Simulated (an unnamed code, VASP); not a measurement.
## CaCu3C2: VASP beside the unnamed code

The input INCAR:

```
SYSTEM = CaCu3C2
ALGO     = Normal         ! electronic algorithm
EDIFF    = 1E-7           ! SCF threshold, eV
EDIFFG   = -0.04          ! ionic threshold
ENCUT    = 600            ! plane-wave cutoff, eV
GGA      = PE             ! functional
IBRION   = 2              ! ionic algorithm
ISIF     = 3              ! what is computed and relaxed
ISMEAR   = 0              ! smearing method
LASPH    = .TRUE.         ! aspherical terms in the spheres
LCHARG   = .FALSE.        ! write CHGCAR
LREAL    = .FALSE.        ! projectors in reciprocal space
LWAVE    = .FALSE.        ! write WAVECAR
NELM     = 100            ! most SCF steps
NSW      = 90             ! ionic steps
PREC     = Accurate       ! precision mode
SIGMA    = 0.1            ! smearing width, eV
```

Contents of KPOINTS:

```
k-points
0
G
  6 6 2
  0 0 0
```

Contents of POSCAR:

```
CaCu3C2
1.0
    3.1157223600      0.0000000000      0.0000000000
    0.0000000000      3.1157223600      0.0000000000
    0.0000000000      0.0000000000     10.4152601400
Ca Cu C
1 3 2
Direct
    0.5000000000      0.5000000000      0.5000000000
    0.0000000000      0.0000000000      0.0000000000
    0.0000000000      0.0000000000      0.7145522800
    0.0000000000      0.0000000000      0.2854477200
    0.5000000000      0.5000000000      0.8473602500
    0.5000000000      0.5000000000      0.1526397500
```

Input for the unnamed code:

```yaml
crystal:
  lattice:
    - [3.11572236, 0.0, 0.0]
    - [0.0, 3.11572236, 0.0]
    - [0.0, 0.0, 10.41526014]
  atoms:
    - { symbol: Ca, position: [0.5, 0.5, 0.5] }
    - { symbol: Cu, position: [0.0, 0.0, 0.0] }
    - { symbol: Cu, position: [0.0, 0.0, 0.71455228] }
    - { symbol: Cu, position: [0.0, 0.0, 0.28544772] }
    - { symbol: C, position: [0.5, 0.5, 0.84736025] }
    - { symbol: C, position: [0.5, 0.5, 0.15263975] }
basis:
  ecutwfc: 420
kpoints:
  mp_grid: { grid: [6, 6, 2] }
hamiltonian:
  xc: pbe
scf:
  occupations: { method: gaussian, width: 0.1 }
  lower_state_search: "off"
output:
  forces: true
  stress: true
  eigenvalues: true
relax:
  adjacent_minimum: "off"
  f_tol: 0.04
  max_steps: 70
  cell: { stress_tol: 0.4 }
```

Change from the starting cell: species swapped into the MgSc3Ru2 type (P4/mmm, No. 123).

Alike in both runs: task relaxation of cell and atoms; functional PBE; k mesh 6 × 6 × 2; occupations gaussian, width 0.1 eV; no spin polarisation.

|  | VASP | unnamed code |
| --- | --- | --- |
| version | VASP 6.6.1 | unnamed code |
| potentials or method | VASP PAW PBE potentials, release 64 (Ca_sv, Cu, C) | scalar-relativistic, plane waves, PAW |
| plane-wave cutoff (eV) | 600 | 420 |
| valence electrons in the cell | 51 | 75 |

```tsv
	VASP	unnamed code	unnamed code less VASP
gap on the k mesh at the Fermi level, each at its own relaxed structure (eV)	none	none	-
relaxed volume (Å³/atom)	12.83	12.78	-0.053
relaxed length of the cell vector where the two differ most in proportion (Å)	2.885	2.879	-0.0054
```

A gap of «none» marks a metal or a gap that the smearing closes. VASP's potentials hold 51 valence electrons a cell and the unnamed code's 75, so a difference there can come from the potentials and not from the codes.

Noted on VASP's run: the volume moved by over 15 %.

Time and hardware:

|  | VASP | unnamed code |
| --- | --- | --- |
| wall time | not given | 54 s |
| run on | 1 core | 1 thread |
| processor | Intel Xeon Platinum 8259CL (Skylake/Cascade Lake) | Arm Neoverse V1 |
| launch command | `mpirun -np 1 vasp_std > vasp.out` | `dft run input.yaml --threads 1 --pin off --max-ram 2560MiB --backend cpu --events-out ev --progress --plain --runs-dir out` |

Each time is that of a single run on a shared host, so it is rough. The unnamed code's time covers its whole relaxation, of 9 steps. The unnamed code was a development build.
